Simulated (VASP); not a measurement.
Input of a VASP 6.6.1 run:

File INCAR:

```
ALGO = Normal
DIPOL = 0.5 0.5 0.487
EDIFF = 1E-6
ENCUT = 400
GGA = PE
GGA_COMPAT = F
IDIPOL = 3
ISIF = 2
ISMEAR = 1
LASPH = T
LCHARG = F
LDIPOL = T
LREAL = F
LWAVE = F
NBANDS = 46
NELM = 120
NELMDL = -8
PREC = Accurate
SIGMA = 0.1
```

The input KPOINTS:

```
k-points
0
Gamma
  8 8 1
```

POSCAR

```
TaW
1.0
    2.8742890860      0.0000000044      0.0000000000
   -0.9580963242      2.7099057518      0.0000000000
    0.0000000000      0.0000000000     24.2328973590
Ta W
3 3
Direct
    0.0000000000      0.0000000000      0.2475973018
    0.5000000000      0.5000000000      0.3408149437
    0.0000000000      0.0000000000      0.4355663000
    0.0000000000      0.0000000000      0.5445628823
    0.5000000000      0.5000000000      0.6339772888
    0.0000000000      0.0000000000      0.7184694461
```

Potentials or basis: VASP PAW PBE potentials, release 64 (Ta_pv, W_sv).

The run is started by

```console
$ cat potpaw_PBE.64/Ta_pv/POTCAR potpaw_PBE.64/W_sv/POTCAR > POTCAR
$ mpirun -np 1 vasp_std > vasp.out
```

Task: Estimate the band gap on the k mesh.

Result: Zero (an odd number of electrons rules out a gap without spin polarisation).

Task: Predict the largest force.

Result: 0.041 eV/Å.

Forces on the atoms (eV/Å):
```
Ta   0.000  0.000  0.037
Ta   0.000  0.000 -0.008
Ta   0.000  0.000 -0.018
W    0.000  0.000 -0.041
W    0.000  0.000  0.018
W    0.000  0.000  0.012
```

Caveat: spin-orbit coupling is left out, which moves the levels of the heavy elements.

Time and hardware: the PBE single point behind this (6 atoms in its input) needed 7.6 min of wall time on one MPI rank of Intel Xeon (Emerald Rapids). The host was shared with other jobs, which can slow a run.
